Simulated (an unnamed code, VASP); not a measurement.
**BRh: VASP beside the unnamed code**

```
CELL_PARAMETERS angstrom
1.45893 -1.56325 0.00000
1.45893 1.56325 0.00000
0.00000 0.00000 2.94471
ATOMIC_POSITIONS crystal
B 0.50000 0.50000 0.00000
Rh 0.50000 0.50000 0.50000
```

Alike in both runs: task relaxation of cell and atoms; functional PBE; k mesh 8 × 8 × 6; occupations gaussian, width 0.1 eV; no spin polarisation.

|  | VASP | unnamed code |
| --- | --- | --- |
| version | VASP 6.6.1 | unnamed code |
| potentials or method | VASP PAW PBE potentials, release 64 (B, Rh_pv) | scalar-relativistic, plane waves, PAW |
| plane-wave cutoff (eV) | 500 | 420 |
| valence electrons in the cell | 18 | 20 |

```tsv
	VASP	unnamed code	unnamed code less VASP
gap on the k mesh at the Fermi level, each at its own relaxed structure (eV)	none	none	-
relaxed volume (Å³/atom)	12.48	12.68	+0.202
relaxed length of the cell vector where the two differ most in proportion (Å)	2.668	2.706	+0.0387
```

A gap of «none» marks a metal or a gap that the smearing closes. VASP's potentials hold 18 valence electrons a cell and the unnamed code's 20, so a difference there can come from the potentials and not from the codes.

The k mesh is coarse, so the values compare programs but aren't converged. Noted on VASP's run: the volume moved by over 15 %.

Run times:

|  | VASP | unnamed code |
| --- | --- | --- |
| wall time | not given | 41 s |
| run on | 1 core | 1 thread |
| processor | Intel Xeon (Emerald Rapids) | AMD EPYC 7R43 (Zen 3) |
| launch command | `mpirun -np 1 vasp_std > vasp.out` | `dft run input.yaml --threads 1 --pin off --max-ram 2560MiB --backend cpu --events-out ev --progress --plain --runs-dir out` |

Each run was timed once on a host shared with other jobs, which can slow it. The unnamed code's time covers its whole relaxation, of 22 steps. The unnamed code was a development build.
